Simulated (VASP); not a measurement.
# CdTe (F-43m) in VASP: relaxation of cell and atoms with LDA

Aim: the relaxation of cell and atoms of CdTe with LDA.

All numbers are computed with VASP 6.6.1; they aren't measurements. Logs are shortened: lines on timing, memory, paths and dates and some standing lists are left out, and cuts for length are marked.

## Step 1: The cell of the first run

The structure is cubic, space group F-43m (No. 216). Conventional cell: a = 6.564 Å, b = 6.564 Å, c = 6.564 Å, α = 90.00°, β = 90.00°, γ = 90.00°. Within 3.7 Å of Cd (site symmetry -43m) lie 4 Te at 2.84 Å. Within 3.7 Å of Te (site symmetry -43m) lie 4 Cd at 2.84 Å.

## Step 2: Relaxation of cell and atoms, LDA

Input file INCAR:

```
PREC = Accurate
ENCUT = 500
EDIFF = 1E-7
ISMEAR = 0
SIGMA = 0.02
LREAL = False
LASPH = True
NELM = 120
ALGO = Normal
ISIF = 3
LWAVE = False
LCHARG = False
IBRION = 2
NSW = 100
EDIFFG = -0.002
GGA_COMPAT = False
NELMIN = 4
```

Input file KPOINTS:

```
regular mesh
0
Gamma
  10 10 10
```

Input file POSCAR:

```
CdTe
1.0
    0.0000000000      3.2821135600      3.2821135600
    3.2821135600      0.0000000000      3.2821135600
    3.2821135600      3.2821135600      0.0000000000
Cd Te
1 1
Direct
    0.0000000000      0.0000000000      0.0000000000
    0.2500000000      0.2500000000      0.2500000000
```

Potentials or basis: VASP PAW LDA potentials, release 64 (Cd, Te).

Command:

```sh
$ cat potpaw_LDA.64/Cd/POTCAR potpaw_LDA.64/Te/POTCAR > POTCAR
$ mpirun -np 1 vasp_std > vasp.out
```

OUTCAR:

```text
PREC = Accurate
   ENCUT = 500
   EDIFF = 1E-7
   ISMEAR = 0
   LREAL = False
   LASPH = True
   NELM = 120
   ISIF = 3
   IBRION = 2
   NSW = 100
   EDIFFG = -0.002
   NELMIN = 4

 ion  position               nearest neighbor table
   1  0.000  0.000  0.000-   2 2.84   2 2.84   2 2.84   2 2.84
   2  0.250  0.250  0.250-   1 2.84   1 2.84   1 2.84   1 2.84

  LATTYP: Found a face centered cubic cell.
 ALAT       =     6.5642271200

  Lattice vectors:

 A1 = (   0.0000000000,   3.2821135600,   3.2821135600)
 A2 = (   3.2821135600,   0.0000000000,   3.2821135600)
 A3 = (   3.2821135600,   3.2821135600,   0.0000000000)

Analysis of symmetry for initial positions (statically):
=====================================================================
 Subroutine PRICEL returns:
 Original cell was already a primitive cell.

 Routine SETGRP: Setting up the symmetry group for a
 face centered cubic supercell.

 Subroutine GETGRP returns: Found 24 space group operations
 (whereof 24 operations were pure point group operations)
 out of a pool of 48 trial point group operations.

The static configuration has the point symmetry T_d .

Analysis of symmetry for dynamics (positions and initial velocities):
=====================================================================
 Subroutine PRICEL returns:
 Original cell was already a primitive cell.

 Routine SETGRP: Setting up the symmetry group for a
 face centered cubic supercell.

 Subroutine GETGRP returns: Found 24 space group operations
 (whereof 24 operations were pure point group operations)
 out of a pool of 48 trial point group operations.

The dynamic configuration has the point symmetry T_d .

 Subroutine INISYM returns: Found 24 space group operations
 (whereof 24 operations are pure point group operations),
 and found     1 'primitive' translations

----------------------------------------------------------------------------------------

                                     Primitive cell

  volume of cell :      70.7116

  direct lattice vectors                    reciprocal lattice vectors
     0.000000000  3.282113560  3.282113560    -0.152340859  0.152340859  0.152340859
     3.282113560  0.000000000  3.282113560     0.152340859 -0.152340859  0.152340859
     3.282113560  3.282113560  0.000000000     0.152340859  0.152340859 -0.152340859

  length of vectors
     4.641609510  4.641609510  4.641609510     0.263862108  0.263862108  0.263862108

  position of ions in fractional coordinates (direct lattice)
     0.000000000  0.000000000  0.000000000
     0.250000000  0.250000000  0.250000000

  ion indices of the primitive-cell ions
   primitive index   ion index
                 1           1
                 2           2

----------------------------------------------------------------------------------------

 KPOINTS: regular mesh

Automatic generation of k-mesh.
 Grid dimensions read from file:
 generate k-points for:   10   10   10

 Generating k-lattice:

  Cartesian coordinates                     Fractional coordinates (reciprocal lattice)
    -0.015234086  0.015234086  0.015234086     0.100000000  0.000000000  0.000000000
     0.015234086 -0.015234086  0.015234086     0.000000000  0.100000000  0.000000000
     0.015234086  0.015234086 -0.015234086     0.000000000  0.000000000  0.100000000

  Length of vectors
     0.026386211  0.026386211  0.026386211

  Shift w.r.t. Gamma in fractional coordinates (k-lattice)
     0.000000000  0.000000000  0.000000000

 Subroutine IBZKPT returns following result:
 ===========================================

 Found     47 irreducible k-points:

 Following reciprocal coordinates:
            Coordinates               Weight
  0.000000  0.000000  0.000000      1.000000
  0.100000  0.000000  0.000000      8.000000
  0.200000  0.000000  0.000000      8.000000
  0.300000  0.000000  0.000000      8.000000
  0.400000  0.000000  0.000000      8.000000
  0.500000  0.000000  0.000000      4.000000
[... 16 lines left out ...]
  0.300000  0.300000  0.000000      6.000000
  0.400000  0.300000  0.000000     24.000000
 [... further k-points ...]
   k-points           NKPTS =     47   k-points in BZ     NKDIM =     47   number of bands    NBANDS=     13
   number of dos      NEDOS =    301   number of ions     NIONS =      2
   total plane-waves  NPLWV =  46656
   dimension x,y,z NGX =    36 NGY =   36 NGZ =   36
   dimension x,y,z NGXF=    72 NGYF=   72 NGZF=   72
   ions per type =               1   1
   NGX,Y,Z   is equivalent  to a cutoff of  12.89, 12.89, 12.89 a.u.
   NGXF,Y,Z  is equivalent  to a cutoff of  25.79, 25.79, 25.79 a.u.
 SYSTEM =  unknown system
   PREC   = accura    normal or accurate (medium, high low for compatibility)
   ISTART =      0    job   : 0-new  1-cont  2-samecut
   ICHARG =      2    charge: 1-file 2-atom 10-const
   ISPIN  =      1    spin polarized calculation?
   LNONCOLLINEAR =      F non collinear calculations
   LSORBIT =      F    spin-orbit coupling
   LASPH  =      T    aspherical Exc in radial PAW
   ENCUT  =  500.0 eV  36.75 Ry    6.06 a.u.   8.46  8.46  8.46*2*pi/ulx,y,z
   NELM   =    120;   NELMIN=  4; NELMDL= -5     # of ELM steps
   EDIFF  = 0.1E-06   stopping-criterion for ELM
   LREAL  =      F    real-space projection
   EDIFFG = -.2E-02   stopping-criterion for IOM
   NSW    =    100    number of steps for IOM
   IBRION =      2    ionic relax: 0-MD 1-quasi-New 2-CG
   NFREE  =      1    steps in history (QN), initial steepest desc. (CG)
   ISIF   =      3    stress and relaxation
   ISYM   =      2    0-nonsym 1-usesym 2-fastsym
   POTIM  = 0.5000    time-step for ionic-motion
   TEBEG  =    0.0;   TEEND  =   0.0 temperature during run
   PSTRESS=    0.0 pullay stress
   NELECT =      18.0000    total number of electrons
   NUPDOWN=      -1.0000    fix difference up-down
   EMIN   =  10.00;   EMAX   =-10.00  energy-range for DOS
   EFERMI =   0.00;   METHOD = LEGACY
   ISMEAR =     0;   SIGMA  =   0.02  broadening in eV -4-tet -1-fermi 0-gaus
   EFERMI_NEDOS =   21; number of points for ismear=-14 and -15
   IALGO  =     38    algorithm
   IMIX   =      4    mixing-type and parameters
     AMIX     =   0.40;   BMIX     =  1.00
     AMIX_MAG =   1.60;   BMIX_MAG =  1.00
  volume/ion in A,a.u.               =      35.36       238.59
  Fermi-wavevector in a.u.,A,eV,Ry     =   1.037533  1.960654 14.646338  1.076475
  Thomas-Fermi vector in A             =   2.171976
   LORBIT       =      0    0 simple, 1 ext, 2 COOP (PROOUT), +10 PAW based schemes
   GGA     = CA    functional components
   LHFCALC =     F    Hartree Fock is set to
   AEXX    =    0.0000 exact exchange contribution
   IVDW    =     0    specifies the selected vdW correction
   LEPSILON=     F    determine dielectric tensor
   LRPA    =     F    only Hartree local field effects (RPA)
 conjugate gradient relaxation of ions
 non-spin polarized calculation
 Gauss-broadening in eV      SIGMA  =   0.02
  energy-cutoff  :      500.00
  volume of cell :       70.71
 maximum number of plane-waves:      1823
 NGX is ok and might be reduce to    36

--------------------------------------- Ionic step        1  -------------------------------------------

 number of electron      18.0000006 magnetization

 Free energy of the ion-electron system (eV)
  ---------------------------------------------------
  ext. energy  EPLUGINS =         0.00000000
  ---------------------------------------------------
  free energy    TOTEN  =        -6.01320158 eV

  energy without entropy =       -6.01320158  energy(sigma->0) =       -6.01320158

------------------------ aborting loop because EDIFF is reached ----------------------------------------

  FORCE on cell =-STRESS in cart. coord.  units (eV):
  Direction    XX          YY          ZZ          XY          YZ          ZX
  --------------------------------------------------------------------------------------
  -------------------------------------------------------------------------------------
  Total       -1.1488771     -1.1488771     -1.1488771     -0.0000000      0.0000000     -0.0000000
  in kB      -26.0311507    -26.0311507    -26.0311507     -0.0000000      0.0000000     -0.0000000
  external PRESSURE =     -26.0311507 kB  Pullay stress =       0.0000000 kB
[... 57 lines left out ...]
  energy  without entropy=       -6.0490888932  energy(sigma->0) =       -6.04908889

--------------------------------------- Ionic step        3  -------------------------------------------

 number of electron      17.9999994 magnetization

 Free energy of the ion-electron system (eV)
  ---------------------------------------------------
  ext. energy  EPLUGINS =         0.00000000
  ---------------------------------------------------
  free energy    TOTEN  =        -6.05226806 eV

  energy without entropy =       -6.05226806  energy(sigma->0) =       -6.05226806

 E-fermi :   2.5617     XC(G=0):  -9.0678

 val. band max:        2.4161715578   @ k =   0.0000   0.0000   0.0000
 cond. band min:       3.0540819578   @ k =   0.0000   0.0000   0.0000
 fundamental gap:      0.6379104000
 Fermi energy:         2.5616948525

 k-point     1 :       0.0000    0.0000    0.0000
  band No.  band energies     occupation
      1      -8.9882      2.00000
      2      -5.9753      2.00000
      3      -5.9753      2.00000
      4      -5.9753      2.00000
      5      -5.6899      2.00000
      6      -5.6899      2.00000
      7       2.4162      2.00000
      8       2.4162      2.00000
      9       2.4162      2.00000
     10       3.0541      0.00000
     11       6.8984      0.00000
     12       6.8984      0.00000
     13       6.8984      0.00000
[... 353 lines left out ...]
 k-point    24 :       0.4000    0.3000    0.0000
  band No.  band energies     occupation
      1      -8.5311      2.00000
      2      -5.8510      2.00000
      3      -5.8400      2.00000
      4      -5.7802      2.00000
      5      -5.6653      2.00000
      6      -5.4301      2.00000
      7      -1.4298      2.00000
      8       0.5984      2.00000
      9       0.7913      2.00000
     10       5.1169      0.00000
     11       5.6193      0.00000
     12       9.0739      0.00000
     13       9.8244      0.00000

 [... further k-points ...]
[... 5 lines left out ...]
  --------------------------------------------------------------------------------------
  -------------------------------------------------------------------------------------
  Total        0.0003597      0.0003597      0.0003597     -0.0000000      0.0000000     -0.0000000
  in kB        0.0087078      0.0087078      0.0087078     -0.0000000      0.0000000     -0.0000000
  external PRESSURE =       0.0087078 kB  Pullay stress =       0.0000000 kB
[... 17 lines left out ...]
  FREE ENERGIE OF THE ION-ELECTRON SYSTEM (eV)
  ---------------------------------------------------
  free  energy   TOTEN  =        -6.0522680582 eV

  energy  without entropy=       -6.0522680582  energy(sigma->0) =       -6.05226806

 reached required accuracy - stopping structural energy minimisation
```

Wall time 1.8 min (1 thread of Intel Xeon 8481C, shared host); peak memory 0.21 GiB.

Results:

```yaml
Free_energy: -6.0523 eV
Relaxed_volume: 33.09 Å³/atom
Relaxed_cell: a = 4.540 Å, b = 4.540 Å, c = 4.540 Å, α = 60.00°, β = 60.00°, γ = 60.00°
Space_group_after_relaxing_to_0.1_Å: F-43m (No. 216)
Energy_gained_by_relaxing: 19.5 meV/atom
Ionic_steps: 3
Pressure_after_relaxing: 0.0 GPa
Band_gap_on_the_k_mesh: 0.64 eV
```

The path:
| step | energy change (eV) | largest force (eV/Å) | pressure (GPa) | volume (Å³) |
| --- | --- | --- | --- | --- |
| 1 | 0.0000 | 0.0000 | -2.60 | 70.71 |
| 2 | -0.0359 | 0.0000 | 0.87 | 64.99 |
| 3 | -0.0391 | 0.0000 | 0.00 | 66.18 |

Final structure:
```
CELL_PARAMETERS angstrom
0.00000 3.21048 3.21048
3.21048 0.00000 3.21048
3.21048 3.21048 0.00000
ATOMIC_POSITIONS crystal
Cd 0.00000 0.00000 0.00000
Te 0.25000 0.25000 0.25000
```

Caveat: semilocal functionals underestimate gaps, and a narrow one can read as zero; spin-orbit coupling is left out, which moves the levels of the heavy elements.
